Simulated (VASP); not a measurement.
# SrTe (Pm-3m) in VASP: single point with LDA

Aim: the single point of SrTe with LDA.

All numbers are computed with VASP 6.6.1; they aren't measurements. Logs are shortened: lines on timing, memory, paths and dates and some standing lists are left out, and cuts for length are marked.

### 1 The cell of the first run

Symmetry: Pm-3m, No. 221, cubic system. The conventional cell has a = 4.088 Å, b = 4.088 Å, c = 4.088 Å, α = 90.00°, β = 90.00°, γ = 90.00°. Within 4.7 Å of Sr (site symmetry m-3m) lie 8 Te at 3.54 Å and 6 Sr at 4.09 Å. Within 4.7 Å of Te (site symmetry m-3m) lie 8 Sr at 3.54 Å and 6 Te at 4.09 Å.

### 2 Single point, LDA

The input, INCAR:

```
SYSTEM = SrTe
  PREC = Accurate
  ENCUT = 500
  EDIFF = 1E-6
  ISMEAR = 0
  SIGMA = 0.1
  LREAL = .False.
  LASPH = .True.
  NELM = 120
  ALGO = Normal
  ISIF = 2
  LWAVE = .False.
  LCHARG = .False.
  GGA = CA
  NBANDS = 15
  GGA_COMPAT = .False.
```

The input, KPOINTS:

```
regular mesh
0
Gamma
  4 4 4
  0 0 0
```

The input, POSCAR:

```
SrTe
1.0
    4.0879160000      0.0000000000      0.0000000000
    0.0000000000      4.0879160000      0.0000000000
    0.0000000000      0.0000000000      4.0879160000
Sr Te
1 1
Direct
    0.0000000000      0.0000000000      0.0000000000
    0.5000000000      0.5000000000      0.5000000000
```

Potentials or basis: VASP PAW LDA potentials, release 64 (Sr_sv, Te).

Command:

```bash
$ cat potpaw_LDA.64/Sr_sv/POTCAR potpaw_LDA.64/Te/POTCAR > POTCAR
$ mpirun -np 1 vasp_std > vasp.out
```

OUTCAR:

```text
SYSTEM = SrTe
   PREC = Accurate
   ENCUT = 500
   EDIFF = 1E-6
   ISMEAR = 0
   LREAL = .False.
   LASPH = .True.
   NELM = 120
   ISIF = 2
   GGA = CA

 ion  position               nearest neighbor table
   1  0.000  0.000  0.000-   2 3.54   2 3.54   2 3.54   2 3.54   2 3.54   2 3.54   2 3.54   2 3.54

   2  0.500  0.500  0.500-   1 3.54   1 3.54   1 3.54   1 3.54   1 3.54   1 3.54   1 3.54   1 3.54

  LATTYP: Found a simple cubic cell.
 ALAT       =     4.0879160000

  Lattice vectors:

 A1 = (   4.0879160000,   0.0000000000,   0.0000000000)
 A2 = (   0.0000000000,   4.0879160000,   0.0000000000)
 A3 = (   0.0000000000,   0.0000000000,   4.0879160000)

Analysis of symmetry for initial positions (statically):
=====================================================================
 Subroutine PRICEL returns:
 Original cell was already a primitive cell.

 Routine SETGRP: Setting up the symmetry group for a
 simple cubic supercell.

 Subroutine GETGRP returns: Found 48 space group operations
 (whereof 48 operations were pure point group operations)
 out of a pool of 48 trial point group operations.

The static configuration has the point symmetry O_h .

Analysis of symmetry for dynamics (positions and initial velocities):
=====================================================================
 Subroutine PRICEL returns:
 Original cell was already a primitive cell.

 Routine SETGRP: Setting up the symmetry group for a
 simple cubic supercell.

 Subroutine GETGRP returns: Found 48 space group operations
 (whereof 48 operations were pure point group operations)
 out of a pool of 48 trial point group operations.

The dynamic configuration has the point symmetry O_h .

 Subroutine INISYM returns: Found 48 space group operations
 (whereof 48 operations are pure point group operations),
 and found     1 'primitive' translations

----------------------------------------------------------------------------------------

                                     Primitive cell

  volume of cell :      68.3134

  direct lattice vectors                    reciprocal lattice vectors
     4.087916000  0.000000000  0.000000000     0.244623422  0.000000000  0.000000000
     0.000000000  4.087916000  0.000000000     0.000000000  0.244623422  0.000000000
     0.000000000  0.000000000  4.087916000     0.000000000  0.000000000  0.244623422

  length of vectors
     4.087916000  4.087916000  4.087916000     0.244623422  0.244623422  0.244623422

  position of ions in fractional coordinates (direct lattice)
     0.000000000  0.000000000  0.000000000
     0.500000000  0.500000000  0.500000000

  ion indices of the primitive-cell ions
   primitive index   ion index
                 1           1
[... 72 lines left out ...]
   EFERMI =   0.00;   METHOD = LEGACY
   ISMEAR =     0;   SIGMA  =   0.10  broadening in eV -4-tet -1-fermi 0-gaus
   EFERMI_NEDOS =   21; number of points for ismear=-14 and -15
   IALGO  =     38    algorithm
   IMIX   =      4    mixing-type and parameters
     AMIX     =   0.40;   BMIX     =  1.00
     AMIX_MAG =   1.60;   BMIX_MAG =  1.00
  volume/ion in A,a.u.               =      34.16       230.50
  Fermi-wavevector in a.u.,A,eV,Ry     =   1.009128  1.906975 13.855344  1.018339
  Thomas-Fermi vector in A             =   2.142037
   LORBIT       =      0    0 simple, 1 ext, 2 COOP (PROOUT), +10 PAW based schemes
   GGA     = CA    functional components
   LHFCALC =     F    Hartree Fock is set to
   AEXX    =    0.0000 exact exchange contribution
   IVDW    =     0    specifies the selected vdW correction
   LEPSILON=     F    determine dielectric tensor
   LRPA    =     F    only Hartree local field effects (RPA)
 non-spin polarized calculation
 Gauss-broadening in eV      SIGMA  =   0.10
  energy-cutoff  :      500.00
  volume of cell :       68.31
 maximum number of plane-waves:      1750
 NGX is ok and might be reduce to    30
   NGX = 15   NGY = 15   NGZ = 15

 number of electron      16.0000000 magnetization

 Free energy of the ion-electron system (eV)
  ---------------------------------------------------
  ext. energy  EPLUGINS =         0.00000000
  ---------------------------------------------------
  free energy    TOTEN  =        -8.70833270 eV

  energy without entropy =       -8.70780432  energy(sigma->0) =       -8.70806851

 E-fermi :   4.5352     XC(G=0):  -9.2115

 val. band max:        4.3834636750   @ k =   0.5000   0.5000   0.0000
 cond. band min:       4.6870174550   @ k =   0.5000   0.5000   0.0000
 fundamental gap:      0.3035537799
 Fermi energy:         4.5352405649

 k-point     1 :       0.0000    0.0000    0.0000
  band No.  band energies     occupation
      1     -31.4874      2.00000
      2     -13.5104      2.00000
      3     -13.5104      2.00000
      4     -13.5104      2.00000
      5      -6.7084      2.00000
      6       3.6611      2.00000
      7       3.6611      2.00000
      8       3.6611      2.00000
      9       5.1566      0.00000
     10       5.1566      0.00000
     11       5.8425      0.00000
     12       8.8916      0.00000
     13       8.8916      0.00000
     14       8.8916      0.00000
[... 149 lines left out ...]
      2     -13.6365      2.00000
      3     -13.6365      2.00000
      4     -13.6365      2.00000
      5      -5.3653      2.00000
      6       1.1011      2.00000
      7       1.1011      2.00000
      8       1.1011      2.00000
      9       7.6359      0.00000
     10       7.6359      0.00000
     11       7.6359      0.00000
     12      10.4728      0.00000
     13      10.4728      0.00000
     14      10.6921      0.00000
     15      10.6921      0.00000

------------------------ aborting loop because EDIFF is reached ----------------------------------------

  FORCE on cell =-STRESS in cart. coord.  units (eV):
  Direction    XX          YY          ZZ          XY          YZ          ZX
  --------------------------------------------------------------------------------------
  -------------------------------------------------------------------------------------
  Total       -1.2046609     -1.2046609     -1.2046609      0.0000000     -0.0000000      0.0000000
  in kB      -28.2533216    -28.2533216    -28.2533216      0.0000000     -0.0000000      0.0000000
  external PRESSURE =     -28.2533216 kB  Pullay stress =       0.0000000 kB

 VOLUME and BASIS-vectors are now :
 -----------------------------------------------------------------------------
  energy-cutoff  :      500.00
  volume of cell :       68.31
      direct lattice vectors                 reciprocal lattice vectors
     4.087916000  0.000000000  0.000000000     0.244623422  0.000000000  0.000000000
     0.000000000  4.087916000  0.000000000     0.000000000  0.244623422  0.000000000
     0.000000000  0.000000000  4.087916000     0.000000000  0.000000000  0.244623422

 POSITION                                       TOTAL-FORCE (eV/Angst)
 -----------------------------------------------------------------------------------
      0.00000      0.00000      0.00000         0.000000      0.000000      0.000000
      2.04396      2.04396      2.04396         0.000000      0.000000      0.000000
 -----------------------------------------------------------------------------------
    total drift:                                0.000000     -0.000000     -0.000000

  FREE ENERGIE OF THE ION-ELECTRON SYSTEM (eV)
  ---------------------------------------------------
  free  energy   TOTEN  =        -8.7083327023 eV

  energy  without entropy=       -8.7078043230  energy(sigma->0) =       -8.70806851
```

OSZICAR:

```text
N       E                     dE             d eps       ncg     rms          rms(c)
DAV:   1     0.639001530313E+02    0.63900E+02   -0.68593E+03   300   0.914E+02
DAV:   2    -0.514166719069E+01   -0.69042E+02   -0.64194E+02   405   0.179E+02
DAV:   3    -0.875748724535E+01   -0.36158E+01   -0.35920E+01   423   0.348E+01
DAV:   4    -0.890443451124E+01   -0.14695E+00   -0.14693E+00   419   0.629E+00
DAV:   5    -0.890570315851E+01   -0.12686E-02   -0.12686E-02   400   0.621E-01    0.127E+01
DAV:   6    -0.873956401732E+01    0.16614E+00   -0.13025E-01   370   0.225E+00    0.778E+00
DAV:   7    -0.871276006951E+01    0.26804E-01   -0.15210E-01   415   0.259E+00    0.140E+00
DAV:   8    -0.870831893366E+01    0.44411E-02   -0.39031E-02   342   0.906E-01    0.561E-01
DAV:   9    -0.870832310328E+01   -0.41696E-05   -0.13772E-03   342   0.277E-01    0.397E-01
DAV:  10    -0.870840647879E+01   -0.83376E-04   -0.13599E-04   410   0.691E-02    0.939E-02
DAV:  11    -0.870833169111E+01    0.74788E-04   -0.22170E-04   377   0.618E-02    0.463E-02
DAV:  12    -0.870833277411E+01   -0.10830E-05   -0.20130E-05   343   0.212E-02    0.342E-02
DAV:  13    -0.870833270232E+01    0.71786E-07   -0.12893E-07   178   0.268E-03
   1 F= -.87083327E+01 E0= -.87080685E+01  d E =-.528379E-03
```

Wall time 11 s (1 thread of Intel Xeon Platinum 8488C (Sapphire Rapids), shared host); peak memory 0.14 GiB.

What came out:

- Free energy: -8.7083 eV
- Pressure: -2.8 GPa
- Band gap on the k mesh: 0.30 eV, direct

Levels at points of the mesh, in eV from the valence-band top:
| k point | band 4 | band 5 | band 6 | band 7 | band 8 | band 9 | band 10 | band 11 | band 12 | band 13 |
| --- | --- | --- | --- | --- | --- | --- | --- | --- | --- | --- |
| (0.00, 0.00, 0.00) | -17.89 | -11.09 | -0.72 | -0.72 | -0.72 | 0.77 | 0.77 | 1.46 | 4.51 | 4.51 |
| (0.50, 0.00, 0.00) | -17.87 | -10.41 | -4.32 | -0.97 | -0.97 | 1.66 | 4.01 | 4.84 | 4.91 | 4.98 |
| (0.50, 0.50, 0.00) | -17.86 | -10.23 | -2.97 | -2.97 | 0.00 | 0.30 | 2.72 | 2.95 | 2.95 | 5.95 |
| (0.50, 0.50, 0.50) | -18.02 | -9.75 | -3.28 | -3.28 | -3.28 | 3.25 | 3.25 | 3.25 | 6.09 | 6.09 |

Caveat: spin-orbit coupling is left out, which moves the levels of the heavy elements.
